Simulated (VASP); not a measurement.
# Rh (Cmcm) in VASP: single point with PBE

Aim: the single point of Rh with PBE.

All numbers are computed with VASP 6.6.1; they aren't measurements. Logs are shortened: lines on timing, memory, paths and dates and some standing lists are left out, and cuts for length are marked.

## (1) The cell of the first run

The structure is orthorhombic, space group Cmcm (No. 63). The conventional cell has a = 2.731 Å, b = 4.730 Å, c = 4.428 Å, α = 90.00°, β = 90.00°, γ = 90.00°. Rh (site symmetry m2m) has 14 Rh at 2.63 to 3.55 Å within 3.6 Å.

## (2) Single point, PBE (one atom moved)

INCAR reads:

```
PREC = Accurate
ENCUT = 520
EDIFF = 1E-6
ISMEAR = 0
SIGMA = 0.1
LREAL = False
LASPH = True
NELM = 60
ALGO = Fast
ISIF = 2
LWAVE = False
LCHARG = True
GGA = PE
LELF = True
LVHAR = True
NBANDS = 22
```

KPOINTS reads:

```
Automatic mesh
0
Gamma
  15 15 8
```

POSCAR reads:

```
Rh
1.0
    2.7309790422      0.0000000000      0.0000000000
   -1.3654895211      2.3650972278      0.0000000000
    0.0000000000      0.0000000000      4.4284890000
Rh
2
Direct
    0.7459445947      0.4918891795      0.7500000000
    0.3333333300      0.6666666700      0.2500000000
```

Potentials or basis: VASP PAW PBE potentials, release 64 (Rh_pv).

The run is started by

```console
> cat potpaw_PBE.64/Rh_pv/POTCAR > POTCAR
> mpirun -np 1 vasp_std > vasp.out
```

OUTCAR:

```text
PREC = Accurate
   ENCUT = 520
   EDIFF = 1E-6
   ISMEAR = 0
   LREAL = False
   LASPH = True
   NELM = 60
   ISIF = 2
   GGA = PE

 ion  position               nearest neighbor table
   1  0.746  0.492  0.750-   2 2.63   2 2.63   2 2.63   2 2.63   2 2.95   2 2.95
   2  0.333  0.667  0.250-   1 2.63   1 2.63   1 2.63   1 2.63   1 2.95   1 2.95

  LATTYP: Found a hexagonal cell.
 ALAT       =     2.7309790422
 C/A-ratio  =     1.6215756077

  Lattice vectors:

 A1 = (   2.7309790422,   0.0000000000,   0.0000000000)
 A2 = (  -1.3654895211,   2.3650972278,   0.0000000000)
 A3 = (   0.0000000000,   0.0000000000,   4.4284890000)

Analysis of symmetry for initial positions (statically):
=====================================================================
 Subroutine PRICEL returns:
 Original cell was already a primitive cell.

 Routine SETGRP: Setting up the symmetry group for a
 hexagonal supercell.

 Subroutine GETGRP returns: Found  8 space group operations
 (whereof  2 operations were pure point group operations)
 out of a pool of 24 trial point group operations.

The static configuration has the point symmetry C_1h.
 The point group associated with its full space group is D_2h.

Analysis of symmetry for dynamics (positions and initial velocities):
=====================================================================
 Subroutine PRICEL returns:
 Original cell was already a primitive cell.

 Routine SETGRP: Setting up the symmetry group for a
 hexagonal supercell.

 Subroutine GETGRP returns: Found  8 space group operations
 (whereof  2 operations were pure point group operations)
 out of a pool of 24 trial point group operations.

The dynamic configuration has the point symmetry C_1h.
 The point group associated with its full space group is D_2h.

 Subroutine INISYM returns: Found  8 space group operations
 (whereof  2 operations are pure point group operations),
 and found     1 'primitive' translations

----------------------------------------------------------------------------------------

                                     Primitive cell

  volume of cell :      28.6037

  direct lattice vectors                    reciprocal lattice vectors
     2.730979042  0.000000000  0.000000000     0.366169049  0.211407799  0.000000000
    -1.365489521  2.365097228  0.000000000     0.000000000  0.422815599  0.000000000
     0.000000000  0.000000000  4.428489000     0.000000000  0.000000000  0.225810655

  length of vectors
     2.730979042  2.730979042  4.428489000     0.422815599  0.422815599  0.225810655

  position of ions in fractional coordinates (direct lattice)
     0.745944595  0.491889179  0.750000000
     0.333333330  0.666666670  0.250000000

  ion indices of the primitive-cell ions
   primitive index   ion index
                 1           1
                 2           2

----------------------------------------------------------------------------------------

 KPOINTS: Automatic mesh

Automatic generation of k-mesh.
 Grid dimensions read from file:
 generate k-points for:   15   15    8

 Generating k-lattice:

  Cartesian coordinates                     Fractional coordinates (reciprocal lattice)
     0.024411270  0.014093853  0.000000000     0.066666667  0.000000000  0.000000000
     0.000000000  0.028187707  0.000000000     0.000000000  0.066666667  0.000000000
     0.000000000  0.000000000  0.028226332     0.000000000  0.000000000  0.125000000

  Length of vectors
     0.028187707  0.028187707  0.028226332

  Shift w.r.t. Gamma in fractional coordinates (k-lattice)
     0.000000000  0.000000000  0.000000000

 Subroutine IBZKPT returns following result:
 ===========================================

 Found    320 irreducible k-points:

 Following reciprocal coordinates:
            Coordinates               Weight
  0.000000  0.000000  0.000000      1.000000
  0.066667 -0.000000  0.000000      4.000000
  0.000000  0.066667  0.000000      2.000000
  0.133333 -0.000000  0.000000      4.000000
  0.000000  0.133333  0.000000      2.000000
  0.200000 -0.000000  0.000000      4.000000
[... 16 lines left out ...]
 -0.266667  0.200000  0.000000      4.000000
  0.266667  0.066667  0.000000      4.000000
 [... further k-points ...]
   k-points           NKPTS =    320   k-points in BZ     NKDIM =    320   number of bands    NBANDS=     22
   number of dos      NEDOS =    301   number of ions     NIONS =      2
   total plane-waves  NPLWV =  14400
   dimension x,y,z NGX =    20 NGY =   20 NGZ =   36
   dimension x,y,z NGXF=    40 NGYF=   40 NGZF=   72
   ions per type =               2
   NGX,Y,Z   is equivalent  to a cutoff of  12.17, 12.17, 13.51 a.u.
   NGXF,Y,Z  is equivalent  to a cutoff of  24.35, 24.35, 27.03 a.u.
 SYSTEM =  unknown system
   PREC   = accura    normal or accurate (medium, high low for compatibility)
   ISTART =      0    job   : 0-new  1-cont  2-samecut
   ICHARG =      2    charge: 1-file 2-atom 10-const
   ISPIN  =      1    spin polarized calculation?
   LNONCOLLINEAR =      F non collinear calculations
   LSORBIT =      F    spin-orbit coupling
   LASPH  =      T    aspherical Exc in radial PAW
   ENCUT  =  520.0 eV  38.22 Ry    6.18 a.u.   5.08  5.08  8.23*2*pi/ulx,y,z
   NELM   =     60;   NELMIN=  2; NELMDL= -5     # of ELM steps
   EDIFF  = 0.1E-05   stopping-criterion for ELM
   LREAL  =      F    real-space projection
   EDIFFG = 0.1E-04   stopping-criterion for IOM
   NSW    =      0    number of steps for IOM
   IBRION =     -1    ionic relax: 0-MD 1-quasi-New 2-CG
   NFREE  =      0    steps in history (QN), initial steepest desc. (CG)
   ISIF   =      2    stress and relaxation
   ISYM   =      2    0-nonsym 1-usesym 2-fastsym
   POTIM  = 0.5000    time-step for ionic-motion
   TEBEG  =    0.0;   TEEND  =   0.0 temperature during run
   PSTRESS=    0.0 pullay stress
   NELECT =      30.0000    total number of electrons
   NUPDOWN=      -1.0000    fix difference up-down
   EMIN   =  10.00;   EMAX   =-10.00  energy-range for DOS
   EFERMI =   0.00;   METHOD = LEGACY
   ISMEAR =     0;   SIGMA  =   0.10  broadening in eV -4-tet -1-fermi 0-gaus
   EFERMI_NEDOS =   21; number of points for ismear=-14 and -15
   IALGO  =     68    algorithm
   IMIX   =      4    mixing-type and parameters
     AMIX     =   0.40;   BMIX     =  1.00
     AMIX_MAG =   1.60;   BMIX_MAG =  1.00
  volume/ion in A,a.u.               =      14.30        96.51
  Fermi-wavevector in a.u.,A,eV,Ry     =   1.663314  3.143208 37.642066  2.766614
  Thomas-Fermi vector in A             =   2.750053
   LORBIT       =      0    0 simple, 1 ext, 2 COOP (PROOUT), +10 PAW based schemes
   GGA     = PE    functional components
   LHFCALC =     F    Hartree Fock is set to
   AEXX    =    0.0000 exact exchange contribution
   IVDW    =     0    specifies the selected vdW correction
   LEPSILON=     F    determine dielectric tensor
   LRPA    =     F    only Hartree local field effects (RPA)
 non-spin polarized calculation
 RMM-DIIS sequential band-by-band and
 Gauss-broadening in eV      SIGMA  =   0.10
  energy-cutoff  :      520.00
  volume of cell :       28.60
 maximum number of plane-waves:       785
   NGX = 11   NGY = 11   NGZ = 17

 number of electron      30.0000003 magnetization

 Free energy of the ion-electron system (eV)
  ---------------------------------------------------
  ext. energy  EPLUGINS =         0.00000000
  ---------------------------------------------------
  free energy    TOTEN  =       -14.23965495 eV

  energy without entropy =      -14.22021334  energy(sigma->0) =      -14.22993414

 E-fermi :  11.1792     XC(G=0): -13.7660

 val. band max:       11.1785722336   @ k =   0.2667  -0.0000   0.2500
 cond. band min:      11.1802856134   @ k =   0.1333  -0.0000   0.1250
 fundamental gap:      0.0017133798
 Fermi energy:        11.1791632308

 k-point     1 :       0.0000    0.0000    0.0000
  band No.  band energies     occupation
      1     -35.7584      2.00000
      2     -35.2738      2.00000
      3     -35.1036      2.00000
      4     -35.0427      2.00000
      5     -35.0405      2.00000
      6     -35.0361      2.00000
[... 14 lines left out ...]
     21      28.8524      0.00000
     22      29.2000      0.00000

 k-point     2 :       0.0667   -0.0000    0.0000
  band No.  band energies     occupation
      1     -35.7481      2.00000
      2     -35.2894      2.00000
      3     -35.1242      2.00000
      4     -35.0527      2.00000
      5     -35.0478      2.00000
      6     -35.0399      2.00000
[... 14 lines left out ...]
     21      29.0268      0.00000
     22      29.4117      0.00000

 k-point     3 :       0.0000    0.0667    0.0000
  band No.  band energies     occupation
      1     -35.7525      2.00000
      2     -35.2793      2.00000
      3     -35.1080      2.00000
      4     -35.0704      2.00000
      5     -35.0481      2.00000
      6     -35.0432      2.00000
[... 14 lines left out ...]
     21      28.7334      0.00000
     22      29.2892      0.00000

 k-point     4 :       0.1333   -0.0000    0.0000
  band No.  band energies     occupation
      1     -35.7180      2.00000
      2     -35.3348      2.00000
      3     -35.1847      2.00000
      4     -35.0818      2.00000
      5     -35.0633      2.00000
      6     -35.0520      2.00000
[... 14 lines left out ...]
     21      29.3783      0.00000
     22      30.0012      0.00000

 k-point     5 :       0.0000    0.1333    0.0000
  band No.  band energies     occupation
      1     -35.7356      2.00000
      2     -35.2949      2.00000
      3     -35.1408      2.00000
      4     -35.1206      2.00000
      5     -35.0958      2.00000
      6     -35.0447      2.00000
[... 417 lines left out ...]
 k-point    22 :      -0.0667    0.2667    0.0000
  band No.  band energies     occupation
      1     -35.6875      2.00000
      2     -35.3514      2.00000
      3     -35.2983      2.00000
      4     -35.2100      2.00000
      5     -35.1543      2.00000
      6     -35.0544      2.00000
[... 14 lines left out ...]
     21      27.2110      0.00000
     22      29.0678      0.00000

 k-point    23 :      -0.2667    0.2000    0.0000
  band No.  band energies     occupation
      1     -35.6225      2.00000
      2     -35.4593      2.00000
      3     -35.3535      2.00000
      4     -35.1229      2.00000
      5     -35.1225      2.00000
      6     -35.0821      2.00000
[... 14 lines left out ...]
     21      27.4740      0.00000
     22      28.6963      0.00000

 k-point    24 :       0.2667    0.0667    0.0000
  band No.  band energies     occupation
      1     -35.5873      2.00000
      2     -35.5201      2.00000
      3     -35.4171      2.00000
      4     -35.1997      2.00000
      5     -35.1321      2.00000
      6     -35.1181      2.00000
[... 14 lines left out ...]
     21      26.4826      0.00000
     22      27.7609      0.00000

 [... further k-points ...]

------------------------ aborting loop because EDIFF is reached ----------------------------------------

  FORCE on cell =-STRESS in cart. coord.  units (eV):
  Direction    XX          YY          ZZ          XY          YZ          ZX
  --------------------------------------------------------------------------------------
  -------------------------------------------------------------------------------------
  Total       -0.2292161     -0.8571200      0.8765741     -0.0000000      0.0000000      0.0000000
  in kB      -12.8390444    -48.0097314     49.0994118     -0.0000000      0.0000000      0.0000000
  external PRESSURE =      -3.9164547 kB  Pullay stress =       0.0000000 kB

 VOLUME and BASIS-vectors are now :
 -----------------------------------------------------------------------------
  energy-cutoff  :      520.00
  volume of cell :       28.60
      direct lattice vectors                 reciprocal lattice vectors
     2.730979042  0.000000000  0.000000000     0.366169049  0.211407799  0.000000000
    -1.365489521  2.365097228  0.000000000     0.000000000  0.422815599  0.000000000
     0.000000000  0.000000000  4.428489000     0.000000000  0.000000000  0.225810655

 POSITION                                       TOTAL-FORCE (eV/Angst)
 -----------------------------------------------------------------------------------
      1.36549      1.16337      3.32137         0.000000     -0.916475      0.000000
     -0.00000      1.57673      1.10712        -0.000000      0.916475      0.000000
 -----------------------------------------------------------------------------------
    total drift:                               -0.000013      0.000011     -0.000000

  FREE ENERGIE OF THE ION-ELECTRON SYSTEM (eV)
  ---------------------------------------------------
  free  energy   TOTEN  =       -14.2396549487 eV

  energy  without entropy=      -14.2202133355  energy(sigma->0) =      -14.22993414
```

It took 4.7 min on 1 thread of AMD EPYC 7R43 (Zen 3), shared host; peak memory 0.22 GiB.

What came out:

| Quantity | Value |
| --- | --- |
| Free energy | -14.2397 eV |
| Pressure | -0.4 GPa |
| Largest force | 0.916 eV/Å |
| Band gap on the k mesh | zero (bands 15 and 16 overlap by 2.05 eV) |

Forces on the atoms (eV/Å):
```
Rh   0.000 -0.916  0.000
Rh   0.000  0.916  0.000
```

Stress tensor (GPa, compression positive):
```
-1.28  0.00  0.00
 0.00 -4.80  0.00
 0.00  0.00  4.91
```

Levels at points of the mesh, in eV from the Fermi level:
| k point | band 11 | band 12 | band 13 | band 14 | band 15 | band 16 | band 17 | band 18 | band 19 | band 20 |
| --- | --- | --- | --- | --- | --- | --- | --- | --- | --- | --- |
| (0.00, 0.00, 0.00) | -2.42 | -2.39 | -2.06 | -2.00 | -0.67 | -0.58 | 0.88 | 1.00 | 8.42 | 15.77 |
| (0.00, 0.00, 0.50) | -2.76 | -2.76 | -2.63 | -2.63 | -0.68 | -0.68 | -0.25 | -0.25 | 14.88 | 14.88 |

Caveat: the cell differs from its parent crystal (one atom moved); the stress differs along the axes, from -5 to 5 GPa.
